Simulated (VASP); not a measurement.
# B6N (Im-3m) in VASP: a series of runs

B6N is run at these levels: PBE; tasks: single point.

All numbers are computed with VASP 6.6.1; they aren't measurements. Logs are shortened: lines on timing, memory, paths and dates and some standing lists are left out, and cuts for length are marked.

## (1) The cell of the first run

Symmetry: Im-3m, No. 229, cubic system. Conventional cell: a = 4.900 Å, b = 4.900 Å, c = 4.900 Å, α = 90.00°, β = 90.00°, γ = 90.00°. B (site symmetry 4mm) has 1 B at 1.55 Å and 1 N at 1.67 Å within 2.1 Å. Within 2.2 Å of N (site symmetry m-3m) lie 6 B at 1.67 Å.

The cell was built from a structure type or drawn by symmetry, and may not be a known phase.

## (2) Single point, PBE

INCAR reads:

```
SYSTEM = B6N
ALGO = Normal ; EDIFF = 1E-6
ENCUT = 600 ; GGA = PE
GGA_COMPAT = .FALSE. ; ISIF = 2
ISMEAR = 0 ; LASPH = .TRUE.
LCHARG = .TRUE. ; LELF = .TRUE.
LREAL = .FALSE. ; LVHAR = .TRUE.
LWAVE = .FALSE. ; NBANDS = 20
NELM = 120 ; PREC = Accurate
SIGMA = 0.2
```

KPOINTS reads:

```
k-points
0
G
  4 4 4
  0 0 0
```

POSCAR reads:

```
B6N
1.0
   -2.4499529657      2.4499529657      2.4499529657
    2.4499529657     -2.4499529657      2.4499529657
    2.4499529657      2.4499529657     -2.4499529657
B N
6 1
Direct
    0.0000000000      0.3415064803      0.3415064803
    0.0000000000      0.6584935197      0.6584935197
    0.3415064803      0.0000000000      0.3415064803
    0.6584935197      0.0000000000      0.6584935197
    0.3415064803      0.3415064803      0.0000000000
    0.6584935197      0.6584935197      0.0000000000
    0.0000000000      0.0000000000      0.0000000000
```

Potentials or basis: VASP PAW PBE potentials, release 64 (B, N).

Started as:

```
$ cat potpaw_PBE.64/B/POTCAR potpaw_PBE.64/N/POTCAR > POTCAR
$ mpirun -np 1 vasp_std > vasp.out
```

OUTCAR:

```text
SYSTEM = B6N
   EDIFF = 1E-6
   ENCUT = 600
   GGA = PE
   ISIF = 2
   ISMEAR = 0
   LASPH = .TRUE.
   LREAL = .FALSE.
   NELM = 120
   PREC = Accurate

 ion  position               nearest neighbor table
   1  0.000  0.342  0.342-   2 1.55   7 1.67
   2  0.000  0.658  0.658-   1 1.55   7 1.67
   3  0.342  0.000  0.342-   4 1.55   7 1.67
   4  0.658  0.000  0.658-   3 1.55   7 1.67
   5  0.342  0.342  0.000-   6 1.55   7 1.67
   6  0.658  0.658  0.000-   5 1.55   7 1.67
   7  0.000  0.000  0.000-   1 1.67   2 1.67   3 1.67   4 1.67   5 1.67   6 1.67

  LATTYP: Found a body centered cubic cell.
 ALAT       =     4.8999059314

  Lattice vectors:

 A1 = (  -2.4499529657,   2.4499529657,   2.4499529657)
 A2 = (   2.4499529657,  -2.4499529657,   2.4499529657)
 A3 = (   2.4499529657,   2.4499529657,  -2.4499529657)

Analysis of symmetry for initial positions (statically):
=====================================================================
 Subroutine PRICEL returns:
 Original cell was already a primitive cell.

 Routine SETGRP: Setting up the symmetry group for a
 body centered cubic supercell.

 Subroutine GETGRP returns: Found 48 space group operations
 (whereof 48 operations were pure point group operations)
 out of a pool of 48 trial point group operations.

The static configuration has the point symmetry O_h .

Analysis of symmetry for dynamics (positions and initial velocities):
=====================================================================
 Subroutine PRICEL returns:
 Original cell was already a primitive cell.

 Routine SETGRP: Setting up the symmetry group for a
 body centered cubic supercell.

 Subroutine GETGRP returns: Found 48 space group operations
 (whereof 48 operations were pure point group operations)
 out of a pool of 48 trial point group operations.

The dynamic configuration has the point symmetry O_h .

 Subroutine INISYM returns: Found 48 space group operations
 (whereof 48 operations are pure point group operations),
 and found     1 'primitive' translations

----------------------------------------------------------------------------------------

                                     Primitive cell

  volume of cell :      58.8211

  direct lattice vectors                    reciprocal lattice vectors
    -2.449952966  2.449952966  2.449952966     0.000000000  0.204085551  0.204085551
     2.449952966 -2.449952966  2.449952966     0.204085551  0.000000000  0.204085551
     2.449952966  2.449952966 -2.449952966     0.204085551  0.204085551  0.000000000

  length of vectors
     4.243443013  4.243443013  4.243443013     0.288620554  0.288620554  0.288620554

  position of ions in fractional coordinates (direct lattice)
     0.000000000  0.341506480  0.341506480
     0.000000000  0.658493520  0.658493520
     0.341506480  0.000000000  0.341506480
     0.658493520  0.000000000  0.658493520
     0.341506480  0.341506480  0.000000000
     0.658493520  0.658493520  0.000000000
     0.000000000  0.000000000  0.000000000

  ion indices of the primitive-cell ions
   primitive index   ion index
                 1           1
                 2           2
                 3           3
                 4           4
                 5           5
                 6           6
                 7           7

----------------------------------------------------------------------------------------

 KPOINTS: k-points

Automatic generation of k-mesh.
 Grid dimensions read from file:
 generate k-points for:    4    4    4

 Generating k-lattice:

  Cartesian coordinates                     Fractional coordinates (reciprocal lattice)
     0.000000000  0.051021388  0.051021388     0.250000000  0.000000000  0.000000000
     0.051021388  0.000000000  0.051021388     0.000000000  0.250000000  0.000000000
     0.051021388  0.051021388  0.000000000     0.000000000  0.000000000  0.250000000

  Length of vectors
     0.072155138  0.072155138  0.072155138

  Shift w.r.t. Gamma in fractional coordinates (k-lattice)
     0.000000000  0.000000000  0.000000000

 Subroutine IBZKPT returns following result:
 ===========================================

 Found      8 irreducible k-points:

 Following reciprocal coordinates:
            Coordinates               Weight
  0.000000  0.000000  0.000000      1.000000
  0.250000  0.000000  0.000000     12.000000
  0.500000  0.000000  0.000000      6.000000
  0.250000  0.250000  0.000000     24.000000
  0.250000  0.250000  0.250000      2.000000
 -0.250000  0.250000  0.250000      6.000000
  0.500000  0.500000  0.250000     12.000000
  0.500000  0.500000  0.500000      1.000000
   k-points           NKPTS =      8   k-points in BZ     NKDIM =      8   number of bands    NBANDS=     20
   number of dos      NEDOS =    301   number of ions     NIONS =      7
   total plane-waves  NPLWV =  46656
   dimension x,y,z NGX =    36 NGY =   36 NGZ =   36
   dimension x,y,z NGXF=    72 NGYF=   72 NGZF=   72
   ions per type =               6   1
   NGX,Y,Z   is equivalent  to a cutoff of  14.10, 14.10, 14.10 a.u.
   NGXF,Y,Z  is equivalent  to a cutoff of  28.21, 28.21, 28.21 a.u.
 SYSTEM =  B6N
   PREC   = accura    normal or accurate (medium, high low for compatibility)
   ISTART =      0    job   : 0-new  1-cont  2-samecut
   ICHARG =      2    charge: 1-file 2-atom 10-const
   ISPIN  =      1    spin polarized calculation?
   LNONCOLLINEAR =      F non collinear calculations
   LSORBIT =      F    spin-orbit coupling
   LASPH  =      T    aspherical Exc in radial PAW
   ENCUT  =  600.0 eV  44.10 Ry    6.64 a.u.   8.48  8.48  8.48*2*pi/ulx,y,z
   NELM   =    120;   NELMIN=  2; NELMDL= -5     # of ELM steps
   EDIFF  = 0.1E-05   stopping-criterion for ELM
   LREAL  =      F    real-space projection
   EDIFFG = 0.1E-04   stopping-criterion for IOM
   NSW    =      0    number of steps for IOM
   IBRION =     -1    ionic relax: 0-MD 1-quasi-New 2-CG
   NFREE  =      0    steps in history (QN), initial steepest desc. (CG)
   ISIF   =      2    stress and relaxation
   ISYM   =      2    0-nonsym 1-usesym 2-fastsym
   POTIM  = 0.5000    time-step for ionic-motion
   TEBEG  =    0.0;   TEEND  =   0.0 temperature during run
   PSTRESS=    0.0 pullay stress
   NELECT =      23.0000    total number of electrons
   NUPDOWN=      -1.0000    fix difference up-down
   EMIN   =  10.00;   EMAX   =-10.00  energy-range for DOS
   EFERMI =   0.00;   METHOD = LEGACY
   ISMEAR =     0;   SIGMA  =   0.20  broadening in eV -4-tet -1-fermi 0-gaus
   EFERMI_NEDOS =   21; number of points for ismear=-14 and -15
   IALGO  =     38    algorithm
   IMIX   =      4    mixing-type and parameters
     AMIX     =   0.40;   BMIX     =  1.00
     AMIX_MAG =   1.60;   BMIX_MAG =  1.00
  volume/ion in A,a.u.               =       8.40        56.71
  Fermi-wavevector in a.u.,A,eV,Ry     =   1.197126  2.262239 19.498640  1.433110
  Thomas-Fermi vector in A             =   2.333048
   LORBIT       =      0    0 simple, 1 ext, 2 COOP (PROOUT), +10 PAW based schemes
   GGA     = PE    functional components
   LHFCALC =     F    Hartree Fock is set to
   AEXX    =    0.0000 exact exchange contribution
   IVDW    =     0    specifies the selected vdW correction
   LEPSILON=     F    determine dielectric tensor
   LRPA    =     F    only Hartree local field effects (RPA)
 non-spin polarized calculation
 Gauss-broadening in eV      SIGMA  =   0.20
  energy-cutoff  :      600.00
  volume of cell :       58.82
 maximum number of plane-waves:      1974
 NGX is ok and might be reduce to    36
   NGX = 17   NGY = 17   NGZ = 17

 number of electron      22.9999999 magnetization

 Free energy of the ion-electron system (eV)
  ---------------------------------------------------
  ext. energy  EPLUGINS =         0.00000000
  ---------------------------------------------------
  free energy    TOTEN  =       -33.74495763 eV

  energy without entropy =      -33.69630222  energy(sigma->0) =      -33.72062992

 E-fermi :   6.4188     XC(G=0): -11.3513

 val. band max:        6.3970477371   @ k =   0.5000   0.0000   0.0000
 cond. band min:       6.5068891122   @ k =   0.2500   0.2500   0.2500
 fundamental gap:      0.1098413751
 Fermi energy:         6.4187819728

 k-point     1 :       0.0000    0.0000    0.0000
  band No.  band energies     occupation
      1     -14.9727      2.00000
      2      -5.4404      2.00000
      3      -4.6270      2.00000
      4      -4.6270      2.00000
      5      -4.6270      2.00000
      6       0.1147      2.00000
[... 12 lines left out ...]
     19      10.3948      0.00000
     20      11.3489      0.00000

 k-point     2 :       0.2500    0.0000    0.0000
  band No.  band energies     occupation
      1     -14.8713      2.00000
      2      -6.3046      2.00000
      3      -4.8183      2.00000
      4      -4.6261      2.00000
      5      -3.5639      2.00000
      6      -1.3628      2.00000
[... 12 lines left out ...]
     19      10.3930      0.00000
     20      10.9338      0.00000

 k-point     3 :       0.5000    0.0000    0.0000
  band No.  band energies     occupation
      1     -14.7647      2.00000
      2      -6.7303      2.00000
      3      -4.9921      2.00000
      4      -4.6302      2.00000
      5      -3.3088      2.00000
      6      -1.8623      2.00000
[... 12 lines left out ...]
     19      11.3312      0.00000
     20      11.4097      0.00000

 k-point     4 :       0.2500    0.2500    0.0000
  band No.  band energies     occupation
      1     -14.7657      2.00000
      2      -6.4728      2.00000
      3      -5.4853      2.00000
      4      -4.7579      2.00000
      5      -2.5856      2.00000
      6      -2.0392      2.00000
[... 12 lines left out ...]
     19      10.8575      0.00000
     20      11.2175      0.00000

 k-point     5 :       0.2500    0.2500    0.2500
  band No.  band energies     occupation
      1     -14.7465      2.00000
      2      -5.7785      2.00000
      3      -5.7785      2.00000
      4      -5.7785      2.00000
      5      -1.8296      2.00000
      6      -1.8296      2.00000
[... 12 lines left out ...]
     19      10.8714      0.00000
     20      12.6579      0.00000

 k-point     6 :      -0.2500    0.2500    0.2500
  band No.  band energies     occupation
      1     -14.7865      2.00000
      2      -6.3161      2.00000
      3      -5.1201      2.00000
      4      -5.1201      2.00000
      5      -2.8368      2.00000
      6      -2.2932      2.00000
[... 12 lines left out ...]
     19       9.7089      0.00000
     20      11.4656      0.00000

 k-point     7 :       0.5000    0.5000    0.2500
  band No.  band energies     occupation
      1     -14.6985      2.00000
      2      -6.3199      2.00000
      3      -5.3786      2.00000
      4      -5.3728      2.00000
      5      -2.8609      2.00000
      6      -2.5250      2.00000
[... 12 lines left out ...]
     19      10.8128      0.00000
     20      11.8098      0.00000

 k-point     8 :       0.5000    0.5000    0.5000
  band No.  band energies     occupation
      1     -14.6307      2.00000
      2      -5.6926      2.00000
      3      -5.6926      2.00000
      4      -5.6926      2.00000
      5      -3.4305      2.00000
      6      -3.4305      2.00000
[... 12 lines left out ...]
     19      10.9692      0.00000
     20      12.0767      0.00000

------------------------ aborting loop because EDIFF is reached ----------------------------------------

  FORCE on cell =-STRESS in cart. coord.  units (eV):
  Direction    XX          YY          ZZ          XY          YZ          ZX
  --------------------------------------------------------------------------------------
  -------------------------------------------------------------------------------------
  Total       -0.2150927     -0.2150927     -0.2150927     -0.0000000      0.0000000      0.0000000
  in kB       -5.8587234     -5.8587234     -5.8587234     -0.0000000      0.0000000      0.0000000
  external PRESSURE =      -5.8587234 kB  Pullay stress =       0.0000000 kB

 VOLUME and BASIS-vectors are now :
 -----------------------------------------------------------------------------
  energy-cutoff  :      600.00
  volume of cell :       58.82
      direct lattice vectors                 reciprocal lattice vectors
    -2.449952966  2.449952966  2.449952966     0.000000000  0.204085551  0.204085551
     2.449952966 -2.449952966  2.449952966     0.204085551  0.000000000  0.204085551
     2.449952966  2.449952966 -2.449952966     0.204085551  0.204085551  0.000000000

 POSITION                                       TOTAL-FORCE (eV/Angst)
 -----------------------------------------------------------------------------------
      1.67335      0.00000      0.00000         0.018478      0.000000     -0.000000
      3.22656      0.00000      0.00000        -0.018478      0.000000     -0.000000
      0.00000      1.67335      0.00000        -0.000000      0.018478     -0.000000
      0.00000      3.22656      0.00000        -0.000000     -0.018478     -0.000000
      0.00000      0.00000      1.67335        -0.000000     -0.000000      0.018478
      0.00000      0.00000      3.22656        -0.000000     -0.000000     -0.018478
      0.00000      0.00000      0.00000        -0.000000      0.000000      0.000000
 -----------------------------------------------------------------------------------
    total drift:                               -0.000000      0.000000      0.000000

  FREE ENERGIE OF THE ION-ELECTRON SYSTEM (eV)
  ---------------------------------------------------
  free  energy   TOTEN  =       -33.7449576264 eV

  energy  without entropy=      -33.6963022223  energy(sigma->0) =      -33.72062992
```

It took 30 s on 1 thread of Intel Xeon 8259CL, shared host; peak memory 0.19 GiB.

Results:

```yaml
Free_energy: -33.7450 eV
Pressure: -0.6 GPa
Largest_force: 0.018 eV/Å
Band_gap_on_the_k_mesh: zero (an odd number of electrons rules out a gap without spin polarisation)
```

Forces in eV/Å, atoms in the order of the input:
```
B    0.018  0.000  0.000
B   -0.018  0.000  0.000
B    0.000  0.018  0.000
B    0.000 -0.018  0.000
B    0.000  0.000  0.018
B    0.000  0.000 -0.018
N    0.000  0.000  0.000
```

Caveat: the k points lie up to 0.45 Å⁻¹ apart, too coarse for converged energies and pressures of a metal.

## (3) Single point, PBE

This run uses another cell than the first one, of 8.68 Å³/atom.

INCAR reads:

```
PREC     = Accurate       # precision mode
ENCUT    = 600            # plane-wave cutoff, eV
EDIFF    = 1E-6           # SCF threshold, eV
ISMEAR   = 0              # smearing method
SIGMA    = 0.2            # smearing width, eV
LREAL    = F              # projectors in reciprocal space
LASPH    = T              # aspherical terms in the spheres
NELM     = 120            # most SCF steps
ALGO     = Normal         # electronic algorithm
ISIF     = 2              # what is computed and relaxed
LWAVE    = F              # write WAVECAR
LCHARG   = T              # write CHGCAR
GGA      = PE             # functional
LELF     = T              # ELF
LVHAR    = T            
NBANDS   = 20             # bands
GGA_COMPAT= F
```

KPOINTS reads:

```
Automatic mesh
0
Gamma
  5 5 5
```

POSCAR reads:

```
B6N
1.0
   -2.4767136840      2.4767136840      2.4767136840
    2.4767136840     -2.4767136840      2.4767136840
    2.4767136840      2.4767136840     -2.4767136840
B N
6 1
Direct
    0.5000000000      0.7500000000      0.2500000000
    0.5000000000      0.2500000000      0.7500000000
    0.2500000000      0.5000000000      0.7500000000
    0.7500000000      0.5000000000      0.2500000000
    0.7500000000      0.2500000000      0.5000000000
    0.2500000000      0.7500000000      0.5000000000
    0.0000000000      0.0000000000      0.0000000000
```

Potentials or basis: VASP PAW PBE potentials, release 64 (B, N).

Started as:

```
$ cat potpaw_PBE.64/B/POTCAR potpaw_PBE.64/N/POTCAR > POTCAR
$ mpirun -np 1 vasp_std > vasp.out
```

OUTCAR:

```text
PREC = Accurate
   ENCUT = 600
   EDIFF = 1E-6
   ISMEAR = 0
   LREAL = F
   LASPH = T
   NELM = 120
   ISIF = 2
   GGA = PE

 ion  position               nearest neighbor table
   1  0.500  0.750  0.250-   4 1.75   5 1.75   6 1.75   3 1.75
   2  0.500  0.250  0.750-   3 1.75   4 1.75   5 1.75   6 1.75
   3  0.250  0.500  0.750-   1 1.75   2 1.75   6 1.75   5 1.75
   4  0.750  0.500  0.250-   1 1.75   5 1.75   6 1.75   2 1.75
   5  0.750  0.250  0.500-   2 1.75   3 1.75   4 1.75   1 1.75
   6  0.250  0.750  0.500-   1 1.75   2 1.75   3 1.75   4 1.75
   7  0.000  0.000  0.000-
[... 423 lines left out ...]
  Total       -0.1356493     -0.1356493     -0.1356493     -0.0000000      0.0000000      0.0000000
  in kB       -3.5763547     -3.5763547     -3.5763547     -0.0000000      0.0000000      0.0000000
  external PRESSURE =      -3.5763547 kB  Pullay stress =       0.0000000 kB

 VOLUME and BASIS-vectors are now :
 -----------------------------------------------------------------------------
  energy-cutoff  :      600.00
  volume of cell :       60.77
      direct lattice vectors                 reciprocal lattice vectors
    -2.476713684  2.476713684  2.476713684     0.000000000  0.201880421  0.201880421
     2.476713684 -2.476713684  2.476713684     0.201880421  0.000000000  0.201880421
     2.476713684  2.476713684 -2.476713684     0.201880421  0.201880421  0.000000000

 POSITION                                       TOTAL-FORCE (eV/Angst)
 -----------------------------------------------------------------------------------
      1.23836      0.00000      2.47671        -0.000000     -0.000000     -0.000000
      1.23836      2.47671      0.00000         0.000000     -0.000000      0.000000
      2.47671      1.23836      0.00000         0.000000     -0.000000     -0.000000
      0.00000      1.23836      2.47671        -0.000000     -0.000000      0.000000
      0.00000      2.47671      1.23836         0.000000      0.000000      0.000000
      2.47671      0.00000      1.23836         0.000000      0.000000      0.000000
      0.00000      0.00000      0.00000        -0.000000     -0.000000      0.000000
 -----------------------------------------------------------------------------------
    total drift:                               -0.000000      0.000000      0.000000

  FREE ENERGIE OF THE ION-ELECTRON SYSTEM (eV)
  ---------------------------------------------------
  free  energy   TOTEN  =       -36.2104359560 eV

  energy  without entropy=      -36.1233372216  energy(sigma->0) =      -36.16688659
```

stdout:

```text
POSCAR found type information on POSCAR B N
 POSCAR found :  2 types and       7 ions
 scaLAPACK will be used
 LDA part: xc-table for (Slater+PW92), standard interpolation
 POSCAR, INCAR and KPOINTS ok, starting setup
 FFT: planning ... GRIDC
 FFT: planning ... GRID_SOFT
 FFT: planning ... GRID
 WAVECAR not read
 entering main loop
```

It took 32 s on 1 thread of Intel Xeon 8259CL, shared host; peak memory 0.2 GiB.

What came out:

```yaml
Free_energy: -36.2104 eV
Pressure: -0.4 GPa
Band_gap_on_the_k_mesh: zero (an odd number of electrons rules out a gap without spin polarisation)
```

Levels at points of the mesh, in eV from the Fermi level:
```
           k point  band 10  band 11  band 12  band 13  band 14  band 15
(0.00, 0.00, 0.00)    -2.60    -2.19    -2.19    -2.19     1.05     1.05
```
